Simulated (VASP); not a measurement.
Wanted: the native input for a VASP 6.6.1 run.

```yaml
Task: single point
Functional: PBE
Potentials_or_basis: VASP PAW PBE potentials, release 64 (Fe, Pb_d)
Cutoff: 520 eV
k_mesh: 12 × 12 × 12
Occupations: gaussian, width 0.1 eV
Spin: no spin polarisation
Dipole_correction: no
Further_INCAR_settings: ALGO = Normal; EDIFF = 1e-06; NBANDS = 27
```

The structure of Fe3Pb lies in POSCAR:

```
Fe3Pb
1.0
    0.0000000000      3.0723652442      3.0723652442
    3.0723652442      0.0000000000      3.0723652442
    3.0723652442      3.0723652442      0.0000000000
Fe Pb
3 1
Direct
    0.2500000000      0.2500000000      0.2500000000
    0.7500000000      0.7500000000      0.7500000000
    0.5000000000      0.5000000000      0.5000000000
    0.0000000000      0.0000000000      0.0000000000
```

These files were run (other wordings do the same):

INCAR

```
  PREC = Accurate
  ENCUT = 520
  EDIFF = 1E-6
  ISMEAR = 0
  SIGMA = 0.1
  LREAL = F
  LASPH = T
  NELM = 80
  ALGO = Normal
  ISIF = 2
  LWAVE = F
  LCHARG = T
  GGA = PE
  LELF = T
  LVHAR = T
  NBANDS = 27
```

KPOINTS

```
regular mesh
0
Gamma
  12 12 12
```

Potentials or basis: VASP PAW PBE potentials, release 64 (Fe, Pb_d).

The run is started by

```sh
$ cat potpaw_PBE.64/Fe/POTCAR potpaw_PBE.64/Pb_d/POTCAR > POTCAR
$ mpirun -np 1 vasp_std > vasp.out
```

It gave:

- Pressure: -10.6 GPa
- Band gap on the k mesh: zero (bands 19 and 20 overlap by 0.19 eV)

Caveat: the cell stands under tension; spin-orbit coupling is left out, which moves the levels of the heavy elements; the run has no spin polarisation.

It took 61 s on 1 thread of Intel(R) Xeon(R) 6975P-C (Granite Rapids) (shared host), peak memory 0.24 GiB.
